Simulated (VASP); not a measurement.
# CmC (F-43m) in VASP: notebook, part 3 of 3

VASP 6.6.1. The steps go on from the part before.

## (5) Single point, PBEsol, collinear spin

This run uses another cell than the first one, of 19.81 Å³/atom.

File INCAR:

```
SYSTEM = CmC
PREC = Accurate
ENCUT = 520
EDIFF = 1E-6
ISMEAR = 0
SIGMA = 0.05
LREAL = .FALSE.
LASPH = .TRUE.
NELM = 150
ALGO = Normal
ISIF = 2
LWAVE = .FALSE.
LCHARG = .FALSE.
ISPIN = 2
MAGMOM = 6.52 0
LORBIT = 11
LMAXMIX = 6
GGA = PS
NBANDS = 22
```

File KPOINTS:

```
Automatic mesh
0
G
  10 10 10
  0 0 0
```

File POSCAR:

```
CmC
1.0
    0.0000000000      2.7059719712      2.7059719712
    2.7059719712      0.0000000000      2.7059719712
    2.7059719712      2.7059719712      0.0000000000
Cm C
1 1
Direct
    0.0000000000      0.0000000000      0.0000000000
    0.2500000000      0.2500000000      0.2500000000
```

Potentials or basis: VASP PAW PBE potentials, release 64 (Cm, C).

On the command line:

```console
> cat potpaw_PBE.64/Cm/POTCAR potpaw_PBE.64/C/POTCAR > POTCAR
> mpirun -np 1 vasp_std > vasp.out
```

OUTCAR:

```text
SYSTEM = CmC
   PREC = Accurate
   ENCUT = 520
   EDIFF = 1E-6
   ISMEAR = 0
   LREAL = .FALSE.
   LASPH = .TRUE.
   NELM = 150
   ISIF = 2
   ISPIN = 2
   LORBIT = 11
   GGA = PS

 ion  position               nearest neighbor table
   1  0.000  0.000  0.000-   2 2.34   2 2.34   2 2.34   2 2.34
   2  0.250  0.250  0.250-   1 2.34   1 2.34   1 2.34   1 2.34

  LATTYP: Found a face centered cubic cell.
 ALAT       =     5.4119439424

  Lattice vectors:

 A1 = (   0.0000000000,   2.7059719712,   2.7059719712)
 A2 = (   2.7059719712,   0.0000000000,   2.7059719712)
 A3 = (   2.7059719712,   2.7059719712,   0.0000000000)

Analysis of symmetry for initial positions (statically):
=====================================================================
 Subroutine PRICEL returns:
 Original cell was already a primitive cell.

 Routine SETGRP: Setting up the symmetry group for a
 face centered cubic supercell.

 Subroutine GETGRP returns: Found 24 space group operations
 (whereof 24 operations were pure point group operations)
 out of a pool of 48 trial point group operations.

The static configuration has the point symmetry T_d .

Analysis of symmetry for dynamics (positions and initial velocities):
=====================================================================
 Subroutine PRICEL returns:
 Original cell was already a primitive cell.

 Routine SETGRP: Setting up the symmetry group for a
 face centered cubic supercell.

 Subroutine GETGRP returns: Found 24 space group operations
 (whereof 24 operations were pure point group operations)
 out of a pool of 48 trial point group operations.

The dynamic configuration has the point symmetry T_d .

Analysis of structural, dynamic, and magnetic symmetry:
=====================================================================
 Subroutine PRICEL returns:
 Original cell was already a primitive cell.

 Routine SETGRP: Setting up the symmetry group for a
 face centered cubic supercell.

 Subroutine GETGRP returns: Found 24 space group operations
 (whereof 24 operations were pure point group operations)
 out of a pool of 48 trial point group operations.

The overall configuration has the point symmetry T_d .

 Subroutine INISYM returns: Found 24 space group operations
 (whereof 24 operations are pure point group operations),
 and found     1 'primitive' translations

----------------------------------------------------------------------------------------

                                     Primitive cell

  volume of cell :      39.6278

  direct lattice vectors                    reciprocal lattice vectors
     0.000000000  2.705971971  2.705971971    -0.184776489  0.184776489  0.184776489
     2.705971971  0.000000000  2.705971971     0.184776489 -0.184776489  0.184776489
     2.705971971  2.705971971  0.000000000     0.184776489  0.184776489 -0.184776489

  length of vectors
     3.826822261  3.826822261  3.826822261     0.320042267  0.320042267  0.320042267

  position of ions in fractional coordinates (direct lattice)
[... 63 lines left out ...]
   total plane-waves  NPLWV =  21952
   dimension x,y,z NGX =    28 NGY =   28 NGZ =   28
   dimension x,y,z NGXF=    56 NGYF=   56 NGZF=   56
   ions per type =               1   1
   NGX,Y,Z   is equivalent  to a cutoff of  12.16, 12.16, 12.16 a.u.
   NGXF,Y,Z  is equivalent  to a cutoff of  24.33, 24.33, 24.33 a.u.
 SYSTEM =  CmC
   PREC   = accura    normal or accurate (medium, high low for compatibility)
   ISTART =      0    job   : 0-new  1-cont  2-samecut
   ICHARG =      2    charge: 1-file 2-atom 10-const
   ISPIN  =      2    spin polarized calculation?
   LNONCOLLINEAR =      F non collinear calculations
   LSORBIT =      F    spin-orbit coupling
   LASPH  =      T    aspherical Exc in radial PAW
   ENCUT  =  520.0 eV  38.22 Ry    6.18 a.u.   7.12  7.12  7.12*2*pi/ulx,y,z
   NELM   =    150;   NELMIN=  2; NELMDL= -5     # of ELM steps
   EDIFF  = 0.1E-05   stopping-criterion for ELM
   LREAL  =      F    real-space projection
   EDIFFG = 0.1E-04   stopping-criterion for IOM
   NSW    =      0    number of steps for IOM
   IBRION =     -1    ionic relax: 0-MD 1-quasi-New 2-CG
   NFREE  =      0    steps in history (QN), initial steepest desc. (CG)
   ISIF   =      2    stress and relaxation
   ISYM   =      2    0-nonsym 1-usesym 2-fastsym
   POTIM  = 0.5000    time-step for ionic-motion
   TEBEG  =    0.0;   TEEND  =   0.0 temperature during run
   PSTRESS=    0.0 pullay stress
   NELECT =      22.0000    total number of electrons
   NUPDOWN=      -1.0000    fix difference up-down
   EMIN   =  10.00;   EMAX   =-10.00  energy-range for DOS
   EFERMI =   0.00;   METHOD = LEGACY
   ISMEAR =     0;   SIGMA  =   0.05  broadening in eV -4-tet -1-fermi 0-gaus
   EFERMI_NEDOS =   21; number of points for ismear=-14 and -15
   IALGO  =     38    algorithm
   IMIX   =      4    mixing-type and parameters
     AMIX     =   0.40;   BMIX     =  1.00
     AMIX_MAG =   1.60;   BMIX_MAG =  1.00
  volume/ion in A,a.u.               =      19.81       133.71
  Fermi-wavevector in a.u.,A,eV,Ry     =   1.345496  2.542619 24.631439  1.810360
  Thomas-Fermi vector in A             =   2.473404
   LORBIT       =     11    0 simple, 1 ext, 2 COOP (PROOUT), +10 PAW based schemes
   GGA     = PS    functional components
   LHFCALC =     F    Hartree Fock is set to
   AEXX    =    0.0000 exact exchange contribution
   IVDW    =     0    specifies the selected vdW correction
   LEPSILON=     F    determine dielectric tensor
   LRPA    =     F    only Hartree local field effects (RPA)
 spin polarized calculation
 Gauss-broadening in eV      SIGMA  =   0.05
  energy-cutoff  :      520.00
  volume of cell :       39.63
 maximum number of plane-waves:      1090
   NGX = 15   NGY = 15   NGZ = 15

 number of electron      21.9999999 magnetization       6.0155257

 Free energy of the ion-electron system (eV)
  ---------------------------------------------------
  ext. energy  EPLUGINS =         0.00000000
  ---------------------------------------------------
  free energy    TOTEN  =       -26.97633176 eV

  energy without entropy =      -26.97511070  energy(sigma->0) =      -26.97572123

 E-fermi :   6.9254     XC(G=0): -10.8762

 val. band max:        6.9216570646   @ k =   0.3000   0.2000   0.0000
 cond. band min:       6.9461956233   @ k =   0.5000   0.5000   0.0000
 fundamental gap:      0.0245385587
 Fermi energy:         6.9254318518

 spin component 1

 k-point     1 :       0.0000    0.0000    0.0000
  band No.  band energies     occupation
      1     -43.8318      1.00000
      2     -13.3773      1.00000
      3     -13.3773      1.00000
      4     -13.3773      1.00000
      5      -2.5684      1.00000
      6       4.5488      1.00000
[... 589 lines left out ...]
     21      16.4094      0.00000
     22      19.3632      0.00000

 [... further k-points ...]

 spin component 2

 k-point     1 :       0.0000    0.0000    0.0000
  band No.  band energies     occupation
      1     -40.4281      1.00000
      2     -10.9028      1.00000
      3     -10.9028      1.00000
      4     -10.9028      1.00000
      5      -2.9142      1.00000
      6       5.0487      1.00000
[... 589 lines left out ...]
     21      17.3785      0.00000
     22      20.1371      0.00000

 [... further k-points ...]
[... 5 lines left out ...]
  --------------------------------------------------------------------------------------
  -------------------------------------------------------------------------------------
  Total       -1.2788738     -1.2788738     -1.2788738     -0.0000000     -0.0000000      0.0000000
  in kB      -51.7056982    -51.7056982    -51.7056982     -0.0000000     -0.0000000      0.0000000
  external PRESSURE =     -51.7056982 kB  Pullay stress =       0.0000000 kB

 VOLUME and BASIS-vectors are now :
 -----------------------------------------------------------------------------
  energy-cutoff  :      520.00
  volume of cell :       39.63
      direct lattice vectors                 reciprocal lattice vectors
     0.000000000  2.705971971  2.705971971    -0.184776489  0.184776489  0.184776489
     2.705971971  0.000000000  2.705971971     0.184776489 -0.184776489  0.184776489
     2.705971971  2.705971971  0.000000000     0.184776489  0.184776489 -0.184776489

 POSITION                                       TOTAL-FORCE (eV/Angst)
 -----------------------------------------------------------------------------------
      0.00000      0.00000      0.00000         0.000000      0.000000      0.000000
      1.35299      1.35299      1.35299        -0.000000     -0.000000     -0.000000
 -----------------------------------------------------------------------------------
    total drift:                                0.000000      0.000000      0.000000

  FREE ENERGIE OF THE ION-ELECTRON SYSTEM (eV)
  ---------------------------------------------------
  free  energy   TOTEN  =       -26.9763317566 eV

  energy  without entropy=      -26.9751106988  energy(sigma->0) =      -26.97572123

 total charge

# of ion       s       p       d       f       tot
--------------------------------------------------
    1        2.208   6.210   1.024   6.933  16.375
    2        0.919   1.393   0.000   0.000   2.312
--------------------------------------------------
tot          3.127   7.603   1.024   6.933  18.687

 magnetization (x)

# of ion       s       p       d       f       tot
--------------------------------------------------
    1        0.025  -0.115   0.090   6.262   6.262
    2       -0.025  -0.326   0.000   0.000  -0.352
--------------------------------------------------
tot         -0.001  -0.441   0.090   6.262   5.910
```

stdout:

```text
POSCAR found type information on POSCAR CmC
 POSCAR found :  2 types and       2 ions
 scaLAPACK will be used
 -----------------------------------------------------------------------------
|                                                                             |
|                                                                             |
|     You enforced a specific xc type in the INCAR file but a different       |
|     I HOPE YOU KNOW WHAT YOU ARE DOING!                                     |
|                                                                             |
 -----------------------------------------------------------------------------

 LDA part: xc-table for (Slater+PW92), standard interpolation
 POSCAR, INCAR and KPOINTS ok, starting setup
 FFT: planning ... GRIDC
 FFT: planning ... GRID_SOFT
 FFT: planning ... GRID
 WAVECAR not read
 entering main loop
```

It took 45 s on 1 thread of Intel Xeon 6975P-C (Granite Rapids), shared host; peak memory 0.24 GiB.

Results:

```yaml
Free_energy: -26.9763 eV
Pressure: -5.2 GPa
Band_gap_on_the_k_mesh: zero (filled and empty bands overlap)
Net_moment: 6.02 μB per cell
Site_moments: Cm +6.26; C -0.35 μB
Valence_electrons_inside_the_program's_atomic_spheres: Cm 16.38; C 2.31
```

Caveat: the magnetic or orbital state may not be the lowest; the cell stands under tension; the PAW data sets were made with another functional, which shifts forces and pressure a little; spin-orbit coupling is left out, which moves the levels of the heavy elements.

## (6) Overview

```tsv
level	spin	cell	gap on the mesh (eV)	pressure (GPa)	moment (μB)
PBE	collinear	a = 4.053 Å, angles 60.0°, 2 atoms	none	-10.7	6.01
PBE	collinear	a = 3.827 Å, angles 60.0°, 2 atoms	none	-0.8	6.01
PBE	non-collinear, typed start, SOC	a = 3.827 Å, angles 60.0°, 2 atoms	-	-2.3	5.76
PBEsol	collinear	a = 3.827 Å, angles 60.0°, 2 atoms	none	-5.2	6.02
```

Alike in all rows: task single point; potentials or basis VASP PAW PBE potentials, release 64 (Cm, C); k mesh 10 × 10 × 10; cutoff (eV) 520; smearing gaussian 0.05 eV.

Caveats: the magnetic or orbital state may not be the lowest; spin-orbit coupling is left out, which moves the levels of the heavy elements (at least some runs); the cell stands under tension (at least some runs); the PAW data sets were made with another functional, which shifts forces and pressure a little (at least some runs).

Total energies depend on the potentials used, so only differences within one code and one set of settings carry meaning.

The gap in the log of VASP goes by the Fermi energy; the results here count the filled bands.